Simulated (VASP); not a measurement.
# K (I4/mmm) in VASP: notebook

K is run at these levels: PBE; tasks: single point, relaxation of cell and atoms.

Program: VASP 6.6.1. These are calculated values, not measurements. Logs are shortened: lines on timing, memory, paths and dates and some standing lists are left out, and cuts for length are marked.

## Step 1: The cell of the first run

It takes space group I4/mmm (No. 139, tetragonal). The conventional cell has a = 3.977 Å, b = 3.977 Å, c = 3.719 Å, α = 90.00°, β = 90.00°, γ = 90.00°. K (site symmetry 4/mmm) has 14 K at 3.37 to 3.98 Å within 4.4 Å.

## Step 2: Single point, PBE

INCAR reads:

```
ALGO = Normal
EDIFF = 1E-6
ENCUT = 500
GGA = PE
GGA_COMPAT = F
ISIF = 2
ISMEAR = 0
LASPH = T
LCHARG = F
LREAL = F
LWAVE = F
NBANDS = 10
NELM = 120
PREC = Accurate
SIGMA = 0.1
```

KPOINTS reads:

```
k-points
0
Gamma
  6 6 6
```

POSCAR reads:

```
K
1.0
   -1.9887329581      1.9887329581      1.8593763380
    1.9887329581     -1.9887329581      1.8593763380
    1.9887329581      1.9887329581     -1.8593763380
K
1
Direct
    0.0000000000      0.0000000000      0.0000000000
```

Potentials or basis: VASP PAW PBE potentials, release 64 (K_sv).

Launch:

```sh
> cat potpaw_PBE.64/K_sv/POTCAR > POTCAR
> mpirun -np 1 vasp_std > vasp.out
```

OUTCAR:

```text
EDIFF = 1E-6
   ENCUT = 500
   GGA = PE
   ISIF = 2
   ISMEAR = 0
   LASPH = T
   LREAL = F
   NELM = 120
   PREC = Accurate

 ion  position               nearest neighbor table
   1  0.000  0.000  0.000-

  LATTYP: Found a body centered tetragonal cell.
 ALAT       =     3.9774659162
 C/A-ratio  =     0.9349552590

  Lattice vectors:

 A1 = (  -1.9887329581,   1.9887329581,   1.8593763380)
 A2 = (   1.9887329581,  -1.9887329581,   1.8593763380)
 A3 = (   1.9887329581,   1.9887329581,  -1.8593763380)

Analysis of symmetry for initial positions (statically):
=====================================================================
 Subroutine PRICEL returns:
 Original cell was already a primitive cell.

 Routine SETGRP: Setting up the symmetry group for a
 body centered tetragonal supercell.

 Subroutine GETGRP returns: Found 16 space group operations
 (whereof 16 operations were pure point group operations)
 out of a pool of 16 trial point group operations.

The static configuration has the point symmetry D_4h.

Analysis of symmetry for dynamics (positions and initial velocities):
=====================================================================
 Subroutine PRICEL returns:
 Original cell was already a primitive cell.

 Routine SETGRP: Setting up the symmetry group for a
 body centered tetragonal supercell.

 Subroutine GETGRP returns: Found 16 space group operations
 (whereof 16 operations were pure point group operations)
 out of a pool of 16 trial point group operations.

The dynamic configuration has the point symmetry D_4h.

 Subroutine INISYM returns: Found 16 space group operations
 (whereof 16 operations are pure point group operations),
 and found     1 'primitive' translations

----------------------------------------------------------------------------------------

                                     Primitive cell

  volume of cell :      29.4158

  direct lattice vectors                    reciprocal lattice vectors
    -1.988732958  1.988732958  1.859376338     0.000000000  0.251416359  0.268907370
     1.988732958 -1.988732958  1.859376338     0.251416359  0.000000000  0.268907370
     1.988732958  1.988732958 -1.859376338     0.251416359  0.251416359  0.000000000

  length of vectors
     3.371557196  3.371557196  3.371557196     0.368132258  0.368132258  0.355556425

  position of ions in fractional coordinates (direct lattice)
     0.000000000  0.000000000  0.000000000

  ion indices of the primitive-cell ions
   primitive index   ion index
                 1           1

----------------------------------------------------------------------------------------

 KPOINTS: k-points

Automatic generation of k-mesh.
 Grid dimensions read from file:
 generate k-points for:    6    6    6

 Generating k-lattice:

  Cartesian coordinates                     Fractional coordinates (reciprocal lattice)
     0.000000000  0.041902727  0.044817895     0.166666667  0.000000000  0.000000000
     0.041902727  0.000000000  0.044817895     0.000000000  0.166666667  0.000000000
     0.041902727  0.041902727  0.000000000     0.000000000  0.000000000  0.166666667

  Length of vectors
     0.061355376  0.061355376  0.059259404

  Shift w.r.t. Gamma in fractional coordinates (k-lattice)
     0.000000000  0.000000000  0.000000000

 Subroutine IBZKPT returns following result:
 ===========================================

 Found     30 irreducible k-points:

 Following reciprocal coordinates:
            Coordinates               Weight
  0.000000  0.000000  0.000000      1.000000
  0.166667  0.000000  0.000000      8.000000
  0.333333  0.000000  0.000000      8.000000
  0.500000  0.000000  0.000000      4.000000
  0.166667  0.166667  0.000000      8.000000
  0.333333  0.166667 -0.000000     16.000000
[... 16 lines left out ...]
 -0.333333 -0.333333  0.166667      8.000000
 -0.166667 -0.333333  0.166667      8.000000
 [... further k-points ...]
   k-points           NKPTS =     30   k-points in BZ     NKDIM =     30   number of bands    NBANDS=     10
   number of dos      NEDOS =    301   number of ions     NIONS =      1
   total plane-waves  NPLWV =  21952
   dimension x,y,z NGX =    28 NGY =   28 NGZ =   28
   dimension x,y,z NGXF=    56 NGYF=   56 NGZF=   56
   ions per type =               1
   NGX,Y,Z   is equivalent  to a cutoff of  13.81, 13.81, 13.81 a.u.
   NGXF,Y,Z  is equivalent  to a cutoff of  27.61, 27.61, 27.61 a.u.
 SYSTEM =  unknown system
   PREC   = accura    normal or accurate (medium, high low for compatibility)
   ISTART =      0    job   : 0-new  1-cont  2-samecut
   ICHARG =      2    charge: 1-file 2-atom 10-const
   ISPIN  =      1    spin polarized calculation?
   LNONCOLLINEAR =      F non collinear calculations
   LSORBIT =      F    spin-orbit coupling
   LASPH  =      T    aspherical Exc in radial PAW
   ENCUT  =  500.0 eV  36.75 Ry    6.06 a.u.   6.15  6.15  6.15*2*pi/ulx,y,z
   NELM   =    120;   NELMIN=  2; NELMDL= -5     # of ELM steps
   EDIFF  = 0.1E-05   stopping-criterion for ELM
   LREAL  =      F    real-space projection
   EDIFFG = 0.1E-04   stopping-criterion for IOM
   NSW    =      0    number of steps for IOM
   IBRION =     -1    ionic relax: 0-MD 1-quasi-New 2-CG
   NFREE  =      0    steps in history (QN), initial steepest desc. (CG)
   ISIF   =      2    stress and relaxation
   ISYM   =      2    0-nonsym 1-usesym 2-fastsym
   POTIM  = 0.5000    time-step for ionic-motion
   TEBEG  =    0.0;   TEEND  =   0.0 temperature during run
   PSTRESS=    0.0 pullay stress
   NELECT =       9.0000    total number of electrons
   NUPDOWN=      -1.0000    fix difference up-down
   EMIN   =  10.00;   EMAX   =-10.00  energy-range for DOS
   EFERMI =   0.00;   METHOD = LEGACY
   ISMEAR =     0;   SIGMA  =   0.10  broadening in eV -4-tet -1-fermi 0-gaus
   EFERMI_NEDOS =   21; number of points for ismear=-14 and -15
   IALGO  =     38    algorithm
   IMIX   =      4    mixing-type and parameters
     AMIX     =   0.40;   BMIX     =  1.00
     AMIX_MAG =   1.60;   BMIX_MAG =  1.00
  volume/ion in A,a.u.               =      29.42       198.51
  Fermi-wavevector in a.u.,A,eV,Ry     =   1.103136  2.084624 16.557042  1.216908
  Thomas-Fermi vector in A             =   2.239589
   LORBIT       =      0    0 simple, 1 ext, 2 COOP (PROOUT), +10 PAW based schemes
   GGA     = PE    functional components
   LHFCALC =     F    Hartree Fock is set to
   AEXX    =    0.0000 exact exchange contribution
   IVDW    =     0    specifies the selected vdW correction
   LEPSILON=     F    determine dielectric tensor
   LRPA    =     F    only Hartree local field effects (RPA)
 non-spin polarized calculation
 Gauss-broadening in eV      SIGMA  =   0.10
  energy-cutoff  :      500.00
  volume of cell :       29.42
 maximum number of plane-waves:       767
 NGX is ok and might be reduce to    28
   NGX = 13   NGY = 13   NGZ = 13

 number of electron       8.9999999 magnetization

 Free energy of the ion-electron system (eV)
  ---------------------------------------------------
  ext. energy  EPLUGINS =         0.00000000
  ---------------------------------------------------
  free energy    TOTEN  =         0.16031177 eV

  energy without entropy =        0.17360520  energy(sigma->0) =        0.16695848

 E-fermi :   3.3512     XC(G=0):  -8.4638

 val. band max:        3.3241079001   @ k =   0.5000   0.1667   0.0000
 cond. band min:       3.3869485596   @ k =   0.3333   0.1667  -0.0000
 fundamental gap:      0.0628406595
 Fermi energy:         3.3511670017

 k-point     1 :       0.0000    0.0000    0.0000
  band No.  band energies     occupation
      1     -29.2188      2.00000
      2     -12.1713      2.00000
      3     -12.1696      2.00000
      4     -12.1696      2.00000
      5      -0.2048      2.00000
      6       7.4969      0.00000
      7       8.1226      0.00000
      8       8.1226      0.00000
      9       9.2548      0.00000
     10      10.1173      0.00000

 k-point     2 :       0.1667    0.0000    0.0000
  band No.  band energies     occupation
      1     -29.1704      2.00000
      2     -12.4717      2.00000
      3     -12.2527      2.00000
      4     -12.1827      2.00000
      5       0.5970      2.00000
      6       7.0876      0.00000
      7       7.2782      0.00000
      8       8.5847      0.00000
      9       9.3160      0.00000
     10       9.6741      0.00000

 k-point     3 :       0.3333    0.0000    0.0000
  band No.  band energies     occupation
      1     -29.0719      2.00000
      2     -13.0170      2.00000
      3     -12.4135      2.00000
      4     -12.2075      2.00000
      5       2.2743      2.00000
      6       5.7820      0.00000
      7       6.1160      0.00000
      8       9.8172      0.00000
      9      10.1597      0.00000
     10      10.6097      0.00000

 k-point     4 :       0.5000    0.0000    0.0000
  band No.  band energies     occupation
      1     -29.0217      2.00000
      2     -13.2675      2.00000
      3     -12.4914      2.00000
      4     -12.2201      2.00000
      5       3.0015      2.00000
      6       5.6104      0.00000
      7       5.7211      0.00000
      8       9.9147      0.00000
      9      11.0115      0.00000
     10      12.5870      0.00000

 k-point     5 :       0.1667    0.1667    0.0000
  band No.  band energies     occupation
      1     -29.0949      2.00000
      2     -12.8590      2.00000
      3     -12.3566      2.00000
      4     -12.2660      2.00000
      5       1.9363      2.00000
      6       6.0349      0.00000
      7       6.3280      0.00000
      8       9.1121      0.00000
      9       9.8424      0.00000
     10      10.5358      0.00000

 k-point     6 :       0.3333    0.1667   -0.0000
  band No.  band energies     occupation
      1     -29.0219      2.00000
      2     -13.1434      2.00000
      3     -12.5635      2.00000
      4     -12.2941      2.00000
      5       3.3869      0.61284
      6       5.1760      0.00000
      7       5.8169      0.00000
      8       9.4561      0.00000
      9      11.1227      0.00000
     10      12.0539      0.00000
[... 183 lines left out ...]
 k-point    21 :      -0.3333    0.5000    0.1667
  band No.  band energies     occupation
      1     -28.9847      2.00000
      2     -13.0262      2.00000
      3     -12.7540      2.00000
      4     -12.4156      2.00000
      5       3.8827      0.00000
      6       4.6156      0.00000
      7       6.3903      0.00000
      8       9.0557      0.00000
      9       9.8992      0.00000
     10      12.4578      0.00000

 k-point    22 :      -0.1667    0.5000    0.1667
  band No.  band energies     occupation
      1     -28.9932      2.00000
      2     -13.1637      2.00000
      3     -12.5995      2.00000
      4     -12.3883      2.00000
      5       3.5828      0.00106
      6       5.0023      0.00000
      7       6.4578      0.00000
      8       8.1047      0.00000
      9      11.1438      0.00000
     10      12.4046      0.00000

 k-point    23 :      -0.3333   -0.3333    0.1667
  band No.  band energies     occupation
      1     -28.9769      2.00000
      2     -13.0321      2.00000
      3     -12.7771      2.00000
      4     -12.4414      2.00000
      5       4.2113      0.00000
      6       4.4085      0.00000
      7       6.3250      0.00000
      8       8.6132      0.00000
      9      10.5431      0.00000
     10      12.4353      0.00000

 k-point    24 :      -0.1667   -0.3333    0.1667
  band No.  band energies     occupation
      1     -29.0324      2.00000
      2     -12.9916      2.00000
      3     -12.5087      2.00000
      4     -12.3994      2.00000
      5       2.9640      2.00000
      6       5.3688      0.00000
      7       6.7146      0.00000
      8       7.9485      0.00000
      9      10.2606      0.00000
     10      11.2572      0.00000

 [... further k-points ...]

------------------------ aborting loop because EDIFF is reached ----------------------------------------

  FORCE on cell =-STRESS in cart. coord.  units (eV):
  Direction    XX          YY          ZZ          XY          YZ          ZX
  --------------------------------------------------------------------------------------
  -------------------------------------------------------------------------------------
  Total        3.0857770      3.0857770      3.1221598      0.0000000      0.0000000      0.0000000
  in kB      168.0718137    168.0718137    170.0534634      0.0000000      0.0000000      0.0000000
  external PRESSURE =     168.7323636 kB  Pullay stress =       0.0000000 kB

 VOLUME and BASIS-vectors are now :
 -----------------------------------------------------------------------------
  energy-cutoff  :      500.00
  volume of cell :       29.42
      direct lattice vectors                 reciprocal lattice vectors
    -1.988732958  1.988732958  1.859376338     0.000000000  0.251416359  0.268907370
     1.988732958 -1.988732958  1.859376338     0.251416359  0.000000000  0.268907370
     1.988732958  1.988732958 -1.859376338     0.251416359  0.251416359  0.000000000

 POSITION                                       TOTAL-FORCE (eV/Angst)
 -----------------------------------------------------------------------------------
      0.00000      0.00000      0.00000         0.000000      0.000000      0.000000
 -----------------------------------------------------------------------------------
    total drift:                               -0.000000     -0.000000     -0.000000

  FREE ENERGIE OF THE ION-ELECTRON SYSTEM (eV)
  ---------------------------------------------------
  free  energy   TOTEN  =         0.1603117676 eV

  energy  without entropy=        0.1736051972  energy(sigma->0) =        0.16695848
```

Run time: 29 s. Hardware: 1 thread of Intel Xeon 8259CL, shared host; peak memory 0.15 GiB.

What came out:

```
Free energy            : 0.1603 eV
Pressure               : 16.9 GPa
Band gap on the k mesh : zero (an odd number of electrons rules out a gap without spin polarisation)
```

Caveat: the k points lie up to 0.39 Å⁻¹ apart, too coarse for converged energies and pressures of a metal.

## Step 3: Relaxation of cell and atoms, PBE

INCAR reads:

```
PREC = Accurate
ENCUT = 500
EDIFF = 1E-7
ISMEAR = 0
SIGMA = 0.1
LREAL = F
LASPH = T
NELM = 120
ALGO = Normal
ISIF = 3
LWAVE = F
LCHARG = F
GGA = PE
IBRION = 2
NSW = 80
EDIFFG = -0.05
GGA_COMPAT = F
NELMIN = 4
```

KPOINTS reads:

```
regular mesh
0
Gamma
  8 8 8
```

POSCAR is that of step 2.

Potentials or basis: VASP PAW PBE potentials, release 64 (K_sv).

Launch:

```sh
> cat potpaw_PBE.64/K_sv/POTCAR > POTCAR
> mpirun -np 1 vasp_std > vasp.out
```

It took 2.9 min on 1 thread of Intel Xeon 8259CL, shared host; peak memory 0.16 GiB.

Results (log left out):

```yaml
Free_energy: -1.0185 eV
Relaxed_volume: 70.59 Å³/atom
Relaxed_cell: a = 4.513 Å, b = 4.513 Å, c = 4.513 Å, α = 107.91°, β = 107.91°, γ = 112.63°
Space_group_after_relaxing_to_0.1_Å: I4/mmm (No. 139)
Energy_gained_by_relaxing: 1160.5 meV/atom
Ionic_steps: 5
Pressure_after_relaxing: 0.0 GPa
Band_gap_on_the_k_mesh: zero (an odd number of electrons rules out a gap without spin polarisation)
```

Step by step:
| step | energy change (eV) | largest force (eV/Å) | pressure (GPa) | volume (Å³) |
| --- | --- | --- | --- | --- |
| 1 | 0.0000 | 0.0000 | 16.66 | 29.42 |
| 2 | -0.8931 | 0.0000 | 4.69 | 44.46 |
| 3 | -1.1210 | 0.0000 | 1.18 | 58.37 |
| 4 | -1.1556 | 0.0000 | 0.34 | 66.15 |
| 5 | -1.1605 | 0.0000 | 0.04 | 70.59 |

Final structure:
```yaml
crystal:
  lattice:
    - [-2.65537, 2.65537, 2.50281]
    - [2.65537, -2.65537, 2.50281]
    - [2.65537, 2.65537, -2.50281]
  atoms:
    - { symbol: K, position: [0.00000, 0.00000, 0.00000] }
```

Levels at points of the mesh, in eV from the Fermi level:
```
           k point  band 1  band 2  band 3  band 4  band 5  band 6  band 7  band 8
(0.00, 0.00, 0.00)  -32.13  -15.58  -15.58  -15.58   -2.24    4.11    4.42    4.42
(0.50, 0.00, 0.00)  -32.13  -15.66  -15.60  -15.58    0.47    0.74    3.05    4.97
(0.50, 0.50, 0.00)  -32.13  -15.66  -15.60  -15.58    0.34    0.59    3.39    4.78
(0.50, 0.50, 0.50)  -32.13  -15.64  -15.64  -15.63    1.53    1.72    3.34    3.34
```

Caveat: the volume moved by over 15 % at a fixed basis, so the end points are rough.

## Step 4: Single point, PBE

This run uses another cell than the first one, of 73.30 Å³/atom.

INCAR reads:

```
SYSTEM = K
  PREC = Accurate
  ENCUT = 500
  EDIFF = 1E-6
  ISMEAR = 0
  SIGMA = 0.1
  LREAL = .False.
  LASPH = .True.
  NELM = 120
  ALGO = Normal
  ISIF = 2
  LWAVE = .False.
  LCHARG = .False.
  GGA = PE
  NBANDS = 10
  GGA_COMPAT = .False.
```

KPOINTS reads:

```
regular mesh
0
Gamma
  8 8 8
  0 0 0
```

POSCAR reads:

```
K
1.0
   -2.6927111085      2.6927111085      2.5274783804
    2.6927111085     -2.6927111085      2.5274783804
    2.6927111085      2.6927111085     -2.5274783804
K
1
Direct
    0.0000000000      0.0000000000      0.0000000000
```

Launch:

```sh
> cat potpaw_PBE.64/K_sv/POTCAR > POTCAR
> mpirun -np 1 vasp_std > vasp.out
```

Wall time 56 s (1 thread of Intel Xeon 8259CL, shared host); peak memory 0.21 GiB.

It converged, with:

- Free energy: -1.0439 eV
- Pressure: 0.0 GPa
- Band gap on the k mesh: zero (an odd number of electrons rules out a gap without spin polarisation)

Levels at points of the mesh, in eV from the Fermi level:
```tsv
k point	band 1	band 2	band 3	band 4	band 5	band 6	band 7	band 8	band 9
(0.00, 0.00, 0.00)	-32.15	-15.60	-15.60	-15.60	-2.18	4.07	4.40	4.40	4.97
(0.50, 0.00, 0.00)	-32.15	-15.67	-15.62	-15.60	0.48	0.73	3.03	4.89	5.80
(0.50, 0.50, 0.00)	-32.15	-15.67	-15.62	-15.60	0.34	0.57	3.40	4.70	5.58
(0.50, 0.50, 0.50)	-32.14	-15.65	-15.65	-15.64	1.55	1.74	3.23	3.23	3.96
```

## Step 5: Overview

```csv
task,cell,k mesh,gap on the mesh (eV),pressure (GPa)
single point,"a = 3.372 Å, angles 107.7, 107.7, 113.1°, 1 atom",6 × 6 × 6,none,16.9
relaxation of cell and atoms,"relaxed from a = 3.372 Å, angles 107.7, 107.7, 113.1°, 1 atom",8 × 8 × 8,none,0.0
single point,"a = 4.571 Å, angles 107.8, 107.8, 112.9°, 1 atom",8 × 8 × 8,none,0.0
```

Alike in all rows: level PBE; potentials or basis VASP PAW PBE potentials, release 64 (K_sv); no spin polarisation; cutoff (eV) 500; smearing gaussian 0.1 eV.

Caveats: some runs use coarse meshes; the volume moved by over 15 % at a fixed basis, so the end points are rough (at least some runs).

Total energies depend on the potentials used, so only differences within one code and one set of settings carry meaning.

The gap in the log of VASP goes by the Fermi energy; the results here count the filled bands.